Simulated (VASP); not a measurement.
Set up this calculation in VASP 6.6.1, as the native input.

- Task: single point
- Functional: r2SCAN
- Potentials or basis: VASP PAW PBE potentials, release 64 (Ge_d, K_sv, Al)
- Cutoff: 550 eV
- k mesh: 5 × 5 × 3
- Occupations: fermi-dirac, width 0.1 eV
- Spin: no spin polarisation
- Dipole correction: no
- Further INCAR settings: ALGO = Normal; EDIFF = 1e-06; NBANDS = 30

KAl2Ge2:

```
Ge K Al
1.0
     0.07848    3.99831    0.00954
     4.13445    0.07848    0.09662
     1.95116    2.02305   -6.66751
Ge K Al
2 1 2
Cartesian
  2.1280 2.0741 -1.8438
  3.9636 4.2036 -4.6887
  1.9027 1.9896 -6.4785
  2.0497 4.0928 -3.2853
  3.9727 2.0237 -3.2612
```

The input as run:

POSCAR

```
KAl2Ge2
1.0
    0.0784770000      3.9983070000      0.0095440000
    4.1344480000      0.0784770000      0.0966230000
    1.9511610000      2.0230520000     -6.6675150000
Ge K Al
2 1 2
Direct
    0.3684620000      0.3743860000      0.2824810000
    0.6786030000      0.6093050000      0.7130220000
    0.0059290000      0.0015390000      0.9716800000
    0.7671240000      0.2464720000      0.4974030000
    0.2390620000      0.7204310000      0.4998930000
```

INCAR.step1

```
PREC = Accurate ; ENCUT = 550
ISMEAR = -1 ; SIGMA = 0.1
LREAL = F ; LASPH = T
NELM = 120 ; NBANDS = 30
GGA = PE ; ALGO = Normal
EDIFF = 1E-5 ; LWAVE = T
LCHARG = F ; GGA_COMPAT = F
```

INCAR.step2

```
PREC = Accurate ; ENCUT = 550
EDIFF = 1E-6 ; ISMEAR = -1
SIGMA = 0.1 ; LREAL = F
LASPH = T ; NELM = 120
ALGO = Normal ; ISIF = 2
LWAVE = F ; LCHARG = T
METAGGA = R2SCAN ; LMIXTAU = T
LELF = T ; LVHAR = T
NBANDS = 30 ; ISTART = 1
GGA_COMPAT = F
```

KPOINTS

```
regular mesh
0
Gamma
  5 5 3
```

Potentials or basis: VASP PAW PBE potentials, release 64 (Ge_d, K_sv, Al).

The run is started by

```console
$ cat potpaw_PBE.64/Ge_d/POTCAR potpaw_PBE.64/K_sv/POTCAR potpaw_PBE.64/Al/POTCAR > POTCAR
$ cp INCAR.step1 INCAR
$ mpirun -np 1 vasp_std > vasp.out
$ cp INCAR.step2 INCAR
$ mpirun -np 1 vasp_std > vasp.out
```

Results of the run:

- Pressure: 6.8 GPa
- Largest force: 2.376 eV/Å
- Band gap on the k mesh: zero (an odd number of electrons rules out a gap without spin polarisation)

Caveat: the cell stands under pressure; the PAW data sets were made with another functional, which shifts forces and pressure a little.

It took 7.6 min on 1 thread of Intel(R) Xeon(R) Processor (Emerald Rapids), on a shared host, peak memory 0.33 GiB.
